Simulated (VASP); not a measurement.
# Cr (Im-3m) in VASP: further runs

The runs below take Cr through single point, with PBE.

All numbers are computed with VASP 6.6.1; they aren't measurements. Logs are shortened: lines on timing, memory, paths and dates and some standing lists are left out, and cuts for length are marked.

### Step 1. The cell of the first run

Symmetry: Im-3m, No. 229, cubic system. The conventional cell has a = 2.729 Å, b = 2.729 Å, c = 2.729 Å, α = 90.00°, β = 90.00°, γ = 90.00°. Within 3.1 Å of Cr (site symmetry m-3m) lie 14 Cr at 2.36 to 2.73 Å.

### Step 2. Single point, PBE (volume scaled by 0.88)

INCAR

```
SYSTEM = Cr
ALGO     = Fast           ! electronic algorithm
EDIFF    = 1E-6           ! SCF threshold, eV
ENCUT    = 520            ! plane-wave cutoff, eV
GGA      = PE             ! functional
ISIF     = 2              ! what is computed and relaxed
ISMEAR   = 0              ! smearing method
LASPH    = .TRUE.         ! aspherical terms in the spheres
LCHARG   = .FALSE.        ! write CHGCAR
LREAL    = .FALSE.        ! projectors in reciprocal space
LWAVE    = .FALSE.        ! write WAVECAR
NBANDS   = 12             ! bands
NELM     = 80             ! most SCF steps
PREC     = Accurate       ! precision mode
SIGMA    = 0.1            ! smearing width, eV
```

KPOINTS

```
k-points
0
G
  20 20 20
  0 0 0
```

POSCAR

```
Cr
1.0
   -1.3645149290      1.3645149290      1.3645149290
    1.3645149290     -1.3645149290      1.3645149290
    1.3645149290      1.3645149290     -1.3645149290
Cr
1
Direct
    0.0000000000      0.0000000000      0.0000000000
```

Potentials or basis: VASP PAW PBE potentials, release 64 (Cr_pv).

Started as:

```sh
$ cat potpaw_PBE.64/Cr_pv/POTCAR > POTCAR
$ mpirun -np 1 vasp_std > vasp.out
```

OUTCAR:

```text
SYSTEM = Cr
   EDIFF = 1E-6
   ENCUT = 520
   GGA = PE
   ISIF = 2
   ISMEAR = 0
   LASPH = .TRUE.
   LREAL = .FALSE.
   NELM = 80
   PREC = Accurate

 ion  position               nearest neighbor table
   1  0.000  0.000  0.000-

  LATTYP: Found a body centered cubic cell.
 ALAT       =     2.7290298580

  Lattice vectors:

 A1 = (  -1.3645149290,   1.3645149290,   1.3645149290)
 A2 = (   1.3645149290,  -1.3645149290,   1.3645149290)
 A3 = (   1.3645149290,   1.3645149290,  -1.3645149290)

Analysis of symmetry for initial positions (statically):
=====================================================================
 Subroutine PRICEL returns:
 Original cell was already a primitive cell.

 Routine SETGRP: Setting up the symmetry group for a
 body centered cubic supercell.

 Subroutine GETGRP returns: Found 48 space group operations
 (whereof 48 operations were pure point group operations)
 out of a pool of 48 trial point group operations.

The static configuration has the point symmetry O_h .

Analysis of symmetry for dynamics (positions and initial velocities):
=====================================================================
 Subroutine PRICEL returns:
 Original cell was already a primitive cell.

 Routine SETGRP: Setting up the symmetry group for a
 body centered cubic supercell.

 Subroutine GETGRP returns: Found 48 space group operations
 (whereof 48 operations were pure point group operations)
 out of a pool of 48 trial point group operations.

The dynamic configuration has the point symmetry O_h .

 Subroutine INISYM returns: Found 48 space group operations
 (whereof 48 operations are pure point group operations),
 and found     1 'primitive' translations

----------------------------------------------------------------------------------------

                                     Primitive cell

  volume of cell :      10.1624

  direct lattice vectors                    reciprocal lattice vectors
    -1.364514929  1.364514929  1.364514929     0.000000000  0.366430582  0.366430582
     1.364514929 -1.364514929  1.364514929     0.366430582  0.000000000  0.366430582
     1.364514929  1.364514929 -1.364514929     0.366430582  0.366430582  0.000000000

  length of vectors
     2.363409185  2.363409185  2.363409185     0.518211099  0.518211099  0.518211099

  position of ions in fractional coordinates (direct lattice)
     0.000000000  0.000000000  0.000000000

  ion indices of the primitive-cell ions
   primitive index   ion index
                 1           1

----------------------------------------------------------------------------------------

 KPOINTS: k-points

Automatic generation of k-mesh.
 Grid dimensions read from file:
 generate k-points for:   20   20   20

 Generating k-lattice:

  Cartesian coordinates                     Fractional coordinates (reciprocal lattice)
     0.000000000  0.018321529  0.018321529     0.050000000  0.000000000  0.000000000
     0.018321529  0.000000000  0.018321529     0.000000000  0.050000000  0.000000000
     0.018321529  0.018321529  0.000000000     0.000000000  0.000000000  0.050000000

  Length of vectors
     0.025910555  0.025910555  0.025910555

  Shift w.r.t. Gamma in fractional coordinates (k-lattice)
     0.000000000  0.000000000  0.000000000

 Subroutine IBZKPT returns following result:
 ===========================================

 Found    256 irreducible k-points:

 Following reciprocal coordinates:
            Coordinates               Weight
  0.000000  0.000000  0.000000      1.000000
  0.050000  0.000000  0.000000     12.000000
  0.100000  0.000000  0.000000     12.000000
  0.150000  0.000000  0.000000     12.000000
  0.200000  0.000000  0.000000     12.000000
  0.250000  0.000000  0.000000     12.000000
[... 16 lines left out ...]
  0.200000  0.100000 -0.000000     48.000000
  0.250000  0.100000  0.000000     48.000000
 [... further k-points ...]
   k-points           NKPTS =    256   k-points in BZ     NKDIM =    256   number of bands    NBANDS=     12
   number of dos      NEDOS =    301   number of ions     NIONS =      1
   total plane-waves  NPLWV =   5832
   dimension x,y,z NGX =    18 NGY =   18 NGZ =   18
   dimension x,y,z NGXF=    36 NGYF=   36 NGZF=   36
   ions per type =               1
   NGX,Y,Z   is equivalent  to a cutoff of  12.66, 12.66, 12.66 a.u.
   NGXF,Y,Z  is equivalent  to a cutoff of  25.32, 25.32, 25.32 a.u.
 SYSTEM =  Cr
   PREC   = accura    normal or accurate (medium, high low for compatibility)
   ISTART =      0    job   : 0-new  1-cont  2-samecut
   ICHARG =      2    charge: 1-file 2-atom 10-const
   ISPIN  =      1    spin polarized calculation?
   LNONCOLLINEAR =      F non collinear calculations
   LSORBIT =      F    spin-orbit coupling
   LASPH  =      T    aspherical Exc in radial PAW
   ENCUT  =  520.0 eV  38.22 Ry    6.18 a.u.   4.39  4.39  4.39*2*pi/ulx,y,z
   NELM   =     80;   NELMIN=  2; NELMDL= -5     # of ELM steps
   EDIFF  = 0.1E-05   stopping-criterion for ELM
   LREAL  =      F    real-space projection
   EDIFFG = 0.1E-04   stopping-criterion for IOM
   NSW    =      0    number of steps for IOM
   IBRION =     -1    ionic relax: 0-MD 1-quasi-New 2-CG
   NFREE  =      0    steps in history (QN), initial steepest desc. (CG)
   ISIF   =      2    stress and relaxation
   ISYM   =      2    0-nonsym 1-usesym 2-fastsym
   POTIM  = 0.5000    time-step for ionic-motion
   TEBEG  =    0.0;   TEEND  =   0.0 temperature during run
   PSTRESS=    0.0 pullay stress
   NELECT =      12.0000    total number of electrons
   NUPDOWN=      -1.0000    fix difference up-down
   EMIN   =  10.00;   EMAX   =-10.00  energy-range for DOS
   EFERMI =   0.00;   METHOD = LEGACY
   ISMEAR =     0;   SIGMA  =   0.10  broadening in eV -4-tet -1-fermi 0-gaus
   EFERMI_NEDOS =   21; number of points for ismear=-14 and -15
   IALGO  =     68    algorithm
   IMIX   =      4    mixing-type and parameters
     AMIX     =   0.40;   BMIX     =  1.00
     AMIX_MAG =   1.60;   BMIX_MAG =  1.00
  volume/ion in A,a.u.               =      10.16        68.58
  Fermi-wavevector in a.u.,A,eV,Ry     =   1.730362  3.269910 40.737918  2.994152
  Thomas-Fermi vector in A             =   2.804932
   LORBIT       =      0    0 simple, 1 ext, 2 COOP (PROOUT), +10 PAW based schemes
   GGA     = PE    functional components
   LHFCALC =     F    Hartree Fock is set to
   AEXX    =    0.0000 exact exchange contribution
   IVDW    =     0    specifies the selected vdW correction
   LEPSILON=     F    determine dielectric tensor
   LRPA    =     F    only Hartree local field effects (RPA)
 non-spin polarized calculation
 RMM-DIIS sequential band-by-band and
 Gauss-broadening in eV      SIGMA  =   0.10
  energy-cutoff  :      520.00
  volume of cell :       10.16
 maximum number of plane-waves:       282
 NGX is ok and might be reduce to    18
   NGX =  9   NGY =  9   NGZ =  9

 number of electron      11.9999989 magnetization

 Free energy of the ion-electron system (eV)
  ---------------------------------------------------
  ext. energy  EPLUGINS =         0.00000000
  ---------------------------------------------------
  free energy    TOTEN  =        -9.35515746 eV

  energy without entropy =       -9.35189005  energy(sigma->0) =       -9.35352376

 E-fermi :  12.9362     XC(G=0): -14.4345

 val. band max:       12.9190349780   @ k =   0.4000   0.1000   0.0500
 cond. band min:      12.9479393040   @ k =   0.1500   0.0500   0.0000
 fundamental gap:      0.0289043260
 Fermi energy:        12.9361947003

 k-point     1 :       0.0000    0.0000    0.0000
  band No.  band energies     occupation
      1     -29.6215      2.00000
      2     -29.6215      2.00000
      3     -29.6215      2.00000
      4       4.6268      2.00000
      5      11.8155      2.00000
      6      11.8155      2.00000
      7      11.8155      2.00000
      8      14.2359      0.00000
      9      14.2359      0.00000
     10      20.1064      0.00000
     11      36.2045      0.00000
     12      36.2045      0.00000

 k-point     2 :       0.0500    0.0000    0.0000
  band No.  band energies     occupation
      1     -29.6571      2.00000
      2     -29.6320      2.00000
      3     -29.6219      2.00000
      4       4.7508      2.00000
      5      11.7634      2.00000
      6      11.8073      2.00000
      7      11.9045      2.00000
      8      14.1746      0.00000
      9      14.2393      0.00000
     10      20.1064      0.00000
     11      36.0130      0.00000
     12      36.1973      0.00000

 k-point     3 :       0.1000    0.0000    0.0000
  band No.  band energies     occupation
      1     -29.7593      2.00000
      2     -29.6624      2.00000
      3     -29.6228      2.00000
      4       5.1127      2.00000
      5      11.6145      2.00000
      6      11.7706      2.00000
      7      12.1668      2.00000
      8      14.0249      0.00000
      9      14.2511      0.00000
     10      20.1063      0.00000
     11      35.4329      0.00000
     12      36.1004      0.00000
[... 286 lines left out ...]
 k-point    23 :       0.2000    0.1000   -0.0000
  band No.  band energies     occupation
      1     -30.3622      2.00000
      2     -29.8390      2.00000
      3     -29.6715      2.00000
      4       7.3955      2.00000
      5      10.8293      2.00000
      6      11.1717      2.00000
      7      13.6718      0.00000
      8      14.1959      0.00000
      9      14.5538      0.00000
     10      20.1060      0.00000
     11      31.4673      0.00000
     12      33.3868      0.00000

 k-point    24 :       0.2500    0.1000    0.0000
  band No.  band energies     occupation
      1     -30.5449      2.00000
      2     -29.9136      2.00000
      3     -29.6756      2.00000
      4       7.9403      2.00000
      5      10.5577      2.00000
      6      11.2935      2.00000
      7      13.7929      0.00000
      8      14.5938      0.00000
      9      15.0237      0.00000
     10      20.1057      0.00000
     11      29.6885      0.00000
     12      32.4769      0.00000

 [... further k-points ...]

------------------------ aborting loop because EDIFF is reached ----------------------------------------

  FORCE on cell =-STRESS in cart. coord.  units (eV):
  Direction    XX          YY          ZZ          XY          YZ          ZX
  --------------------------------------------------------------------------------------
  -------------------------------------------------------------------------------------
  Total        2.7250799      2.7250799      2.7250799      0.0000000      0.0000000      0.0000000
  in kB      429.6303550    429.6303550    429.6303550      0.0000000      0.0000000      0.0000000
  external PRESSURE =     429.6303550 kB  Pullay stress =       0.0000000 kB

 VOLUME and BASIS-vectors are now :
 -----------------------------------------------------------------------------
  energy-cutoff  :      520.00
  volume of cell :       10.16
      direct lattice vectors                 reciprocal lattice vectors
    -1.364514929  1.364514929  1.364514929     0.000000000  0.366430582  0.366430582
     1.364514929 -1.364514929  1.364514929     0.366430582  0.000000000  0.366430582
     1.364514929  1.364514929 -1.364514929     0.366430582  0.366430582  0.000000000

 POSITION                                       TOTAL-FORCE (eV/Angst)
 -----------------------------------------------------------------------------------
      0.00000      0.00000      0.00000        -0.000000      0.000000      0.000000
 -----------------------------------------------------------------------------------
    total drift:                                0.000000      0.000000      0.000000

  FREE ENERGIE OF THE ION-ELECTRON SYSTEM (eV)
  ---------------------------------------------------
  free  energy   TOTEN  =        -9.3551574624 eV

  energy  without entropy=       -9.3518900537  energy(sigma->0) =       -9.35352376
```

It took 48 s on 1 thread of Intel Xeon 8259CL, shared host; peak memory 0.14 GiB.

What came out:

```yaml
Free_energy: -9.3552 eV
Pressure: 43.0 GPa
Band_gap_on_the_k_mesh: zero (band 6 reaches 15.83 eV, above the bottom of band 7 at 11.82 eV)
```

Caveat: the run has no spin polarisation. Spin polarisation is off, so any magnetic state and its effect on volume and gap are missing.

### Step 3. Single point, PBE (volume scaled by 0.91)

INCAR

```
PREC = Accurate
ENCUT = 520
EDIFF = 1E-6
ISMEAR = 0
SIGMA = 0.1
LREAL = False
LASPH = True
NELM = 100
ALGO = Normal
ISIF = 2
LWAVE = False
LCHARG = True
GGA = PE
LELF = True
LVHAR = True
NBANDS = 12
```

KPOINTS

```
regular mesh
0
Gamma
  20 20 20
```

POSCAR

```
Cr
1.0
   -1.3798478407      1.3798478407      1.3798478407
    1.3798478407     -1.3798478407      1.3798478407
    1.3798478407      1.3798478407     -1.3798478407
Cr
1
Direct
    0.0000000000      0.0000000000      0.0000000000
```

Potentials or basis: VASP PAW PBE potentials, release 64 (Cr_pv).

Started as:

```sh
$ cat potpaw_PBE.64/Cr_pv/POTCAR > POTCAR
$ mpirun -np 1 vasp_std > vasp.out
```

It took 40 s on 1 thread of Intel Xeon 8259CL, shared host; peak memory 0.14 GiB.

It converged, with:

| Quantity | Value |
| --- | --- |
| Free energy | -9.4328 eV |
| Pressure | 29.2 GPa |
| Band gap on the k mesh | zero (band 6 reaches 15.17 eV, above the bottom of band 7 at 11.34 eV) |

Levels at points of the mesh, in eV from the Fermi level:
```csv
k point,band 4,band 5,band 6,band 7,band 8,band 9
"(0.00, 0.00, 0.00)",-8.20,-1.06,-1.06,-1.06,1.25,1.25
"(0.50, 0.00, 0.00)",-4.95,-2.83,1.28,1.37,1.66,3.22
"(0.50, 0.50, 0.50)",-4.96,-4.96,2.77,2.77,2.77,7.15
```

Caveat: the run has no spin polarisation. Spin polarisation is off, so any magnetic state and its effect on volume and gap are missing.
